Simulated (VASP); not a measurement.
# Al3Pd (Pm-3m) in VASP: further runs

Al3Pd is run at these levels: PBEsol; tasks: relaxation of volume and atoms at fixed shape, single point.

Program: VASP 6.6.1. These are calculated values, not measurements. Logs are shortened: lines on timing, memory, paths and dates and some standing lists are left out, and cuts for length are marked.

## 1. The cell of the first run

The structure is cubic, space group Pm-3m (No. 221). Conventional cell: a = 3.947 Å, b = 3.947 Å, c = 3.947 Å, α = 90.00°, β = 90.00°, γ = 90.00°. Within 3.7 Å of Al (site symmetry 4/mmm) lie 8 Al at 2.79 Å and 4 Pd at 2.79 Å. Pd (site symmetry m-3m) has 12 Al at 2.79 Å within 3.7 Å.

## 2. Relaxation of volume and atoms at fixed shape, PBEsol

Input file INCAR:

```
SYSTEM = Al3Pd
PREC = Accurate
ENCUT = 500
EDIFF = 1E-7
ISMEAR = 1
SIGMA = 0.1
LREAL = .FALSE.
LASPH = .TRUE.
NELM = 120
ALGO = Normal
ISIF = 8
LWAVE = .FALSE.
LCHARG = .FALSE.
GGA = PS
IBRION = 2
NSW = 50
EDIFFG = -0.01
GGA_COMPAT = .FALSE.
NELMIN = 4
```

Input file KPOINTS:

```
Automatic mesh
0
G
  11 11 11
  0 0 0
```

Input file POSCAR:

```
Al3Pd
1.0
    3.9469100000      0.0000000000      0.0000000000
    0.0000000000      3.9469100000      0.0000000000
    0.0000000000      0.0000000000      3.9469100000
Al Pd
3 1
Direct
    0.0000000000      0.5000000000      0.5000000000
    0.5000000000      0.0000000000      0.5000000000
    0.5000000000      0.5000000000      0.0000000000
    0.0000000000      0.0000000000      0.0000000000
```

Potentials or basis: VASP PAW PBE potentials, release 64 (Al, Pd).

Started as:

```sh
$ cat potpaw_PBE.64/Al/POTCAR potpaw_PBE.64/Pd/POTCAR > POTCAR
$ mpirun -np 1 vasp_std > vasp.out
```

OUTCAR:

```text
SYSTEM = Al3Pd
   PREC = Accurate
   ENCUT = 500
   EDIFF = 1E-7
   ISMEAR = 1
   LREAL = .FALSE.
   LASPH = .TRUE.
   NELM = 120
   ISIF = 8
   GGA = PS
   IBRION = 2
   NSW = 50
   EDIFFG = -0.01
   NELMIN = 4

 ion  position               nearest neighbor table
   1  0.000  0.500  0.500-   2 2.79   3 2.79   4 2.79   3 2.79   4 2.79   2 2.79   4 2.79   4 2.79
                             2 2.79   3 2.79   3 2.79   2 2.79
   2  0.500  0.000  0.500-   1 2.79   3 2.79   4 2.79   3 2.79   4 2.79   1 2.79   3 2.79   3 2.79
                             1 2.79   4 2.79   4 2.79   1 2.79
   3  0.500  0.500  0.000-   1 2.79   2 2.79   4 2.79   1 2.79   2 2.79   2 2.79   4 2.79   2 2.79
                             1 2.79   4 2.79   1 2.79   4 2.79
   4  0.000  0.000  0.000-   1 2.79   2 2.79   3 2.79   1 2.79   2 2.79   1 2.79   3 2.79   1 2.79
                             2 2.79   3 2.79   2 2.79   3 2.79

  LATTYP: Found a simple cubic cell.
 ALAT       =     3.9469100000

  Lattice vectors:

 A1 = (   3.9469100000,   0.0000000000,   0.0000000000)
 A2 = (   0.0000000000,   3.9469100000,   0.0000000000)
 A3 = (   0.0000000000,   0.0000000000,   3.9469100000)

Analysis of symmetry for initial positions (statically):
=====================================================================
 Subroutine PRICEL returns:
 Original cell was already a primitive cell.

 Routine SETGRP: Setting up the symmetry group for a
 simple cubic supercell.

 Subroutine GETGRP returns: Found 48 space group operations
 (whereof 48 operations were pure point group operations)
 out of a pool of 48 trial point group operations.

The static configuration has the point symmetry O_h .

Analysis of symmetry for dynamics (positions and initial velocities):
=====================================================================
 Subroutine PRICEL returns:
 Original cell was already a primitive cell.

 Routine SETGRP: Setting up the symmetry group for a
 simple cubic supercell.

 Subroutine GETGRP returns: Found 48 space group operations
 (whereof 48 operations were pure point group operations)
 out of a pool of 48 trial point group operations.

The dynamic configuration has the point symmetry O_h .

 Subroutine INISYM returns: Found 48 space group operations
 (whereof 48 operations are pure point group operations),
 and found     1 'primitive' translations

----------------------------------------------------------------------------------------

                                     Primitive cell

  volume of cell :      61.4854

  direct lattice vectors                    reciprocal lattice vectors
     3.946910000  0.000000000  0.000000000     0.253362757  0.000000000  0.000000000
     0.000000000  3.946910000  0.000000000     0.000000000  0.253362757  0.000000000
     0.000000000  0.000000000  3.946910000     0.000000000  0.000000000  0.253362757

  length of vectors
     3.946910000  3.946910000  3.946910000     0.253362757  0.253362757  0.253362757

  position of ions in fractional coordinates (direct lattice)
     0.000000000  0.500000000  0.500000000
     0.500000000  0.000000000  0.500000000
     0.500000000  0.500000000  0.000000000
     0.000000000  0.000000000  0.000000000

  ion indices of the primitive-cell ions
   primitive index   ion index
                 1           1
                 2           2
                 3           3
                 4           4

----------------------------------------------------------------------------------------

 KPOINTS: Automatic mesh

Automatic generation of k-mesh.
 Grid dimensions read from file:
 generate k-points for:   11   11   11

 Generating k-lattice:

  Cartesian coordinates                     Fractional coordinates (reciprocal lattice)
     0.023032978  0.000000000  0.000000000     0.090909091  0.000000000  0.000000000
     0.000000000  0.023032978  0.000000000     0.000000000  0.090909091  0.000000000
     0.000000000  0.000000000  0.023032978     0.000000000  0.000000000  0.090909091

  Length of vectors
     0.023032978  0.023032978  0.023032978

  Shift w.r.t. Gamma in fractional coordinates (k-lattice)
     0.000000000  0.000000000  0.000000000

 Subroutine IBZKPT returns following result:
 ===========================================

 Found     56 irreducible k-points:

 Following reciprocal coordinates:
            Coordinates               Weight
  0.000000  0.000000  0.000000      1.000000
  0.090909  0.000000  0.000000      6.000000
  0.181818  0.000000  0.000000      6.000000
  0.272727  0.000000  0.000000      6.000000
  0.363636  0.000000  0.000000      6.000000
  0.454545  0.000000  0.000000      6.000000
[... 16 lines left out ...]
  0.181818  0.090909  0.090909     24.000000
  0.272727  0.090909  0.090909     24.000000
 [... further k-points ...]
   k-points           NKPTS =     56   k-points in BZ     NKDIM =     56   number of bands    NBANDS=     13
   number of dos      NEDOS =    301   number of ions     NIONS =      4
   total plane-waves  NPLWV =  27000
   dimension x,y,z NGX =    30 NGY =   30 NGZ =   30
   dimension x,y,z NGXF=    60 NGYF=   60 NGZF=   60
   ions per type =               3   1
   NGX,Y,Z   is equivalent  to a cutoff of  12.64, 12.64, 12.64 a.u.
   NGXF,Y,Z  is equivalent  to a cutoff of  25.27, 25.27, 25.27 a.u.
 SYSTEM =  Al3Pd
   PREC   = accura    normal or accurate (medium, high low for compatibility)
   ISTART =      0    job   : 0-new  1-cont  2-samecut
   ICHARG =      2    charge: 1-file 2-atom 10-const
   ISPIN  =      1    spin polarized calculation?
   LNONCOLLINEAR =      F non collinear calculations
   LSORBIT =      F    spin-orbit coupling
   LASPH  =      T    aspherical Exc in radial PAW
   ENCUT  =  500.0 eV  36.75 Ry    6.06 a.u.   7.20  7.20  7.20*2*pi/ulx,y,z
   NELM   =    120;   NELMIN=  4; NELMDL= -5     # of ELM steps
   EDIFF  = 0.1E-06   stopping-criterion for ELM
   LREAL  =      F    real-space projection
   EDIFFG = -.1E-01   stopping-criterion for IOM
   NSW    =     50    number of steps for IOM
   IBRION =      2    ionic relax: 0-MD 1-quasi-New 2-CG
   NFREE  =      1    steps in history (QN), initial steepest desc. (CG)
   ISIF   =      8    stress and relaxation
   ISYM   =      2    0-nonsym 1-usesym 2-fastsym
   POTIM  = 0.5000    time-step for ionic-motion
   TEBEG  =    0.0;   TEEND  =   0.0 temperature during run
   PSTRESS=    0.0 pullay stress
   NELECT =      19.0000    total number of electrons
   NUPDOWN=      -1.0000    fix difference up-down
   EMIN   =  10.00;   EMAX   =-10.00  energy-range for DOS
   EFERMI =   0.00;   METHOD = LEGACY
   ISMEAR =     1;   SIGMA  =   0.10  broadening in eV -4-tet -1-fermi 0-gaus
   EFERMI_NEDOS =   21; number of points for ismear=-14 and -15
   IALGO  =     38    algorithm
   IMIX   =      4    mixing-type and parameters
     AMIX     =   0.40;   BMIX     =  1.00
     AMIX_MAG =   1.60;   BMIX_MAG =  1.00
  volume/ion in A,a.u.               =      15.37       103.73
  Fermi-wavevector in a.u.,A,eV,Ry     =   1.106799  2.091547 16.667195  1.225004
  Thomas-Fermi vector in A             =   2.243305
   LORBIT       =      0    0 simple, 1 ext, 2 COOP (PROOUT), +10 PAW based schemes
   GGA     = PS    functional components
   LHFCALC =     F    Hartree Fock is set to
   AEXX    =    0.0000 exact exchange contribution
   IVDW    =     0    specifies the selected vdW correction
   LEPSILON=     F    determine dielectric tensor
   LRPA    =     F    only Hartree local field effects (RPA)
 conjugate gradient relaxation of ions
 non-spin polarized calculation
 Methfessel and Paxton  Order N= 1 SIGMA  =   0.10
  energy-cutoff  :      500.00
  volume of cell :       61.49
 maximum number of plane-waves:      1584
 NGX is ok and might be reduce to    30

--------------------------------------- Ionic step        1  -------------------------------------------

 number of electron      19.0000003 magnetization

 Free energy of the ion-electron system (eV)
  ---------------------------------------------------
  ext. energy  EPLUGINS =         0.00000000
  ---------------------------------------------------
  free energy    TOTEN  =       -19.64037810 eV

  energy without entropy =      -19.64117907  energy(sigma->0) =      -19.64064509

------------------------ aborting loop because EDIFF is reached ----------------------------------------

  FORCE on cell =-STRESS in cart. coord.  units (eV):
  Direction    XX          YY          ZZ          XY          YZ          ZX
  --------------------------------------------------------------------------------------
  -------------------------------------------------------------------------------------
  Total       -0.7211322     -0.7211322     -0.7211322      0.0000000      0.0000000     -0.0000000
  in kB      -18.7911685    -18.7911685    -18.7911685      0.0000000      0.0000000     -0.0000000
  external PRESSURE =     -18.7911685 kB  Pullay stress =       0.0000000 kB
[... 61 lines left out ...]
  energy  without entropy=      -19.6446413004  energy(sigma->0) =      -19.64433917

--------------------------------------- Ionic step        3  -------------------------------------------

 number of electron      19.0000008 magnetization

 Free energy of the ion-electron system (eV)
  ---------------------------------------------------
  ext. energy  EPLUGINS =         0.00000000
  ---------------------------------------------------
  free energy    TOTEN  =       -19.64636291 eV

  energy without entropy =      -19.64696124  energy(sigma->0) =      -19.64656236

 E-fermi :   9.5243     XC(G=0): -11.2312

 val. band max:        9.5213140263   @ k =   0.4545   0.1818   0.0909
 cond. band min:       9.5492977546   @ k =   0.2727   0.2727   0.0000
 fundamental gap:      0.0279837283
 Fermi energy:         9.5242697386

 k-point     1 :       0.0000    0.0000    0.0000
  band No.  band energies     occupation
      1      -1.7690      2.00000
      2       4.2762      2.00000
      3       4.2762      2.00000
      4       5.6615      2.00000
      5       5.6615      2.00000
      6       5.6615      2.00000
      7       7.0802      2.00000
      8       7.0802      2.00000
      9       7.0802      2.00000
     10       9.4359      2.01704
     11      11.3033     -0.00000
     12      11.3033     -0.00000
     13      15.3065      0.00000
[... 353 lines left out ...]
 k-point    24 :       0.2727    0.0909    0.0909
  band No.  band energies     occupation
      1      -0.8825      2.00000
      2       3.0756      2.00000
      3       4.3786      2.00000
      4       4.9660      2.00000
      5       5.0580      2.00000
      6       5.5650      2.00000
      7       6.1580      2.00000
      8       7.7234      2.00000
      9       8.0339      2.00000
     10      11.1103     -0.00000
     11      11.5109     -0.00000
     12      12.2321      0.00000
     13      12.3996      0.00000

 [... further k-points ...]

------------------------ aborting loop because EDIFF is reached ----------------------------------------

  FORCE on cell =-STRESS in cart. coord.  units (eV):
  Direction    XX          YY          ZZ          XY          YZ          ZX
  --------------------------------------------------------------------------------------
  -------------------------------------------------------------------------------------
  Total        0.0015855      0.0015855      0.0015855     -0.0000000     -0.0000000      0.0000000
  in kB        0.0420005      0.0420005      0.0420005     -0.0000000     -0.0000000      0.0000000
  external PRESSURE =       0.0420005 kB  Pullay stress =       0.0000000 kB
[... 19 lines left out ...]
  FREE ENERGIE OF THE ION-ELECTRON SYSTEM (eV)
  ---------------------------------------------------
  free  energy   TOTEN  =       -19.6463629121 eV

  energy  without entropy=      -19.6469612416  energy(sigma->0) =      -19.64656236

 reached required accuracy - stopping structural energy minimisation
```

Wall time 3.1 min (1 thread of Intel Xeon 8481C, shared host); peak memory 0.2 GiB.

Results:

* Free energy: -19.6464 eV
* Relaxed volume: 15.12 Å³/atom
* Relaxed cell: a = 3.925 Å, b = 3.925 Å, c = 3.925 Å, α = 90.00°, β = 90.00°, γ = 90.00°
* Space group after relaxing (to 0.1 Å): Pm-3m (No. 221)
* Energy gained by relaxing: 1.5 meV/atom
* Ionic steps: 3
* Pressure after relaxing: 0.0 GPa

Step by step:
```csv
step,energy change (eV),largest force (eV/Å),pressure (GPa),volume (Å³)
1,0.0000,0.0000,-1.88,61.49
2,-0.0038,0.0000,1.21,59.89
3,-0.0060,0.0000,0.00,60.48
```

Final structure:
```
Al Pd
1.0
     3.92534    0.00000    0.00000
     0.00000    3.92534    0.00000
     0.00000    0.00000    3.92534
Al Pd
3 1
Direct
  0.00000 0.50000 0.50000
  0.50000 0.00000 0.50000
  0.50000 0.50000 0.00000
  0.00000 0.00000 0.00000
```

Caveat: the highest band is partly filled, so the run has too few bands; the PAW data sets were made with another functional, which shifts forces and pressure a little.

## 3. Single point, PBEsol

This run uses another cell than the first one, of 15.11 Å³/atom.

Input file INCAR:

```
  PREC = Accurate
  ENCUT = 500
  EDIFF = 1E-6
  ISMEAR = 1
  SIGMA = 0.1
  LREAL = False
  LASPH = True
  NELM = 120
  ALGO = Normal
  ISIF = 2
  LWAVE = False
  LCHARG = True
  GGA = PS
  LELF = True
  LVHAR = True
  NBANDS = 18
  GGA_COMPAT = False
```

Input file KPOINTS:

```
regular mesh
0
Gamma
  11 11 11
```

Input file POSCAR:

```
Al3Pd
1.0
    3.9246662806      0.0000000000      0.0000000000
    0.0000000000      3.9246662806      0.0000000000
    0.0000000000      0.0000000000      3.9246662806
Al Pd
3 1
Direct
    0.0000000000      0.5000000000      0.5000000000
    0.5000000000      0.0000000000      0.5000000000
    0.5000000000      0.5000000000      0.0000000000
    0.0000000000      0.0000000000      0.0000000000
```

Potentials or basis: VASP PAW PBE potentials, release 64 (Al, Pd).

Started as:

```sh
$ cat potpaw_PBE.64/Al/POTCAR potpaw_PBE.64/Pd/POTCAR > POTCAR
$ mpirun -np 1 vasp_std > vasp.out
```

OUTCAR:

```text
PREC = Accurate
   ENCUT = 500
   EDIFF = 1E-6
   ISMEAR = 1
   LREAL = False
   LASPH = True
   NELM = 120
   ISIF = 2
   GGA = PS

 ion  position               nearest neighbor table
   1  0.000  0.500  0.500-   2 2.78   3 2.78   4 2.78   3 2.78   4 2.78   2 2.78   4 2.78   4 2.78
                             2 2.78   3 2.78   3 2.78   2 2.78
   2  0.500  0.000  0.500-   1 2.78   3 2.78   4 2.78   3 2.78   4 2.78   1 2.78   3 2.78   3 2.78
                             1 2.78   4 2.78   4 2.78   1 2.78
   3  0.500  0.500  0.000-   1 2.78   2 2.78   4 2.78   1 2.78   2 2.78   2 2.78   4 2.78   2 2.78
                             1 2.78   4 2.78   1 2.78   4 2.78
   4  0.000  0.000  0.000-   1 2.78   2 2.78   3 2.78   1 2.78   2 2.78   1 2.78   3 2.78   1 2.78
                             2 2.78   3 2.78   2 2.78   3 2.78

  LATTYP: Found a simple cubic cell.
 ALAT       =     3.9246662806

  Lattice vectors:

 A1 = (   3.9246662806,   0.0000000000,   0.0000000000)
 A2 = (   0.0000000000,   3.9246662806,   0.0000000000)
 A3 = (   0.0000000000,   0.0000000000,   3.9246662806)

Analysis of symmetry for initial positions (statically):
=====================================================================
 Subroutine PRICEL returns:
[... 181 lines left out ...]
 Fermi energy:         9.5312002543

 k-point     1 :       0.0000    0.0000    0.0000
  band No.  band energies     occupation
      1      -1.7663      2.00000
      2       4.2796      2.00000
      3       4.2796      2.00000
      4       5.6656      2.00000
      5       5.6656      2.00000
      6       5.6656      2.00000
[... 481 lines left out ...]
      5       5.0618      2.00000
      6       5.5691      2.00000
[... 10 lines left out ...]
     17      16.2965      0.00000
     18      17.3180      0.00000

 [... further k-points ...]

------------------------ aborting loop because EDIFF is reached ----------------------------------------

  FORCE on cell =-STRESS in cart. coord.  units (eV):
  Direction    XX          YY          ZZ          XY          YZ          ZX
  --------------------------------------------------------------------------------------
  -------------------------------------------------------------------------------------
  Total        0.0294946      0.0294946      0.0294946      0.0000000      0.0000000      0.0000000
  in kB        0.7817098      0.7817098      0.7817098      0.0000000      0.0000000      0.0000000
  external PRESSURE =       0.7817098 kB  Pullay stress =       0.0000000 kB

 VOLUME and BASIS-vectors are now :
 -----------------------------------------------------------------------------
  energy-cutoff  :      500.00
  volume of cell :       60.45
      direct lattice vectors                 reciprocal lattice vectors
     3.924666281  0.000000000  0.000000000     0.254798734  0.000000000  0.000000000
     0.000000000  3.924666281  0.000000000     0.000000000  0.254798734  0.000000000
     0.000000000  0.000000000  3.924666281     0.000000000  0.000000000  0.254798734

 POSITION                                       TOTAL-FORCE (eV/Angst)
 -----------------------------------------------------------------------------------
      0.00000      1.96233      1.96233         0.000000      0.000000      0.000000
      1.96233      0.00000      1.96233         0.000000      0.000000      0.000000
      1.96233      1.96233      0.00000         0.000000      0.000000      0.000000
      0.00000      0.00000      0.00000         0.000000      0.000000      0.000000
 -----------------------------------------------------------------------------------
    total drift:                                0.000000     -0.000000      0.000000

  FREE ENERGIE OF THE ION-ELECTRON SYSTEM (eV)
  ---------------------------------------------------
  free  energy   TOTEN  =       -19.6462156088 eV

  energy  without entropy=      -19.6468066599  energy(sigma->0) =      -19.64641263
```

stdout:

```text
POSCAR found type information on POSCAR AlPd
 POSCAR found :  2 types and       4 ions
 scaLAPACK will be used
 -----------------------------------------------------------------------------
|                                                                             |
|                                                                             |
|     You enforced a specific xc type in the INCAR file but a different       |
|     I HOPE YOU KNOW WHAT YOU ARE DOING!                                     |
|                                                                             |
 -----------------------------------------------------------------------------

 LDA part: xc-table for (Slater+PW92), standard interpolation
 POSCAR, INCAR and KPOINTS ok, starting setup
 FFT: planning ... GRIDC
 FFT: planning ... GRID_SOFT
 FFT: planning ... GRID
 WAVECAR not read
 entering main loop
```

It took 78 s on 1 thread of Intel Xeon (Emerald Rapids), shared host; peak memory 0.2 GiB.

Results:

* Free energy: -19.6462 eV
* Pressure: 0.1 GPa
* Band gap on the k mesh: zero (an odd number of electrons rules out a gap without spin polarisation)

Caveat: the PAW data sets were made with another functional, which shifts forces and pressure a little.

The gap in the log of VASP goes by the Fermi energy; the results here count the filled bands.